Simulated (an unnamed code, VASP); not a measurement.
## Two plane-wave programs on SnO2

Contents of INCAR:

```
SYSTEM = SnO2
PREC = Accurate
ENCUT = 520
EDIFF = 1E-6
ISMEAR = 1
SIGMA = 0.05
LREAL = .FALSE.
LASPH = .TRUE.
NELM = 120
ALGO = Normal
ISIF = 2
LWAVE = .FALSE.
LCHARG = .FALSE.
LDIPOL = .TRUE.
IDIPOL = 3
DIPOL = 0.5 0.5 0.312
GGA = PE
NBANDS = 20
GGA_COMPAT = .FALSE.
NELMDL = -8
```

The input KPOINTS:

```
Automatic mesh
0
G
  6 6 1
  0 0 0
```

Contents of POSCAR:

```
SnO2
1.0
    3.0620983143      0.0000000000      0.0000000000
   -1.5310491572      2.6518549290      0.0000000000
    0.0000000000      0.0000000000     28.8864204808
Sn O
1 2
Direct
    0.3333333333      0.6666666667      0.3115650832
    0.6666666667      0.3333333333      0.3533667837
    0.6666666667      0.3333333333      0.2697633827
```

Input for the unnamed code:

```yaml
crystal:
  lattice:
    - [3.0620983143, 0.0, 0.0]
    - [-1.5310491572, 2.651854929, 0.0]
    - [0.0, 0.0, 28.8864204808]
  atoms:
    - { symbol: Sn, position: [0.3333333333, 0.6666666667, 0.3115650832] }
    - { symbol: O, position: [0.6666666667, 0.3333333333, 0.3533667837] }
    - { symbol: O, position: [0.6666666667, 0.3333333333, 0.2697633827] }
  periodic: [true, true, false]
kpoints:
  mp_grid: { grid: [6, 6, 1] }
hamiltonian:
  xc: pbe
scf:
  occupations: { method: methfessel_paxton, width: 0.05 }
  n_extra_bands: 4
output:
  forces: true
  stress: true
  eigenvalues: true
```

Alike in both runs: task single point; functional PBE; k mesh 6 × 6 × 1; occupations methfessel-paxton of order 1, width 0.05 eV; no spin polarisation.

|  | VASP | unnamed code |
| --- | --- | --- |
| version | VASP 6.6.1 | unnamed code |
| potentials or method | VASP PAW PBE potentials, release 64 (Sn_d, O) | plane waves |
| plane-wave cutoff (eV) | 520 | 420 |
| valence electrons in the cell | 26 | 26 |

```tsv
	VASP	unnamed code	unnamed code less VASP
gap on the k mesh at the Fermi level (eV)	0.64	0.67	+0.035
rms of the force components (eV/Å)	0.341	0.305	-0.0355
```

Atom by atom the forces differ by 0.036 eV/Å (rms over components).

Time and hardware:

- unnamed code: 1.5 s of wall time on 4 threads of an Arm Neoverse V1, started by `dft run input.yaml --threads 4 --pin off --max-ram 4608MiB --backend cpu --events-out ev --progress --plain --runs-dir out`.

Each time is that of a single run on a shared host, so it is rough. A run may also have computed things that aren't shown. The unnamed code was a development build. These times show the scale of the cost.
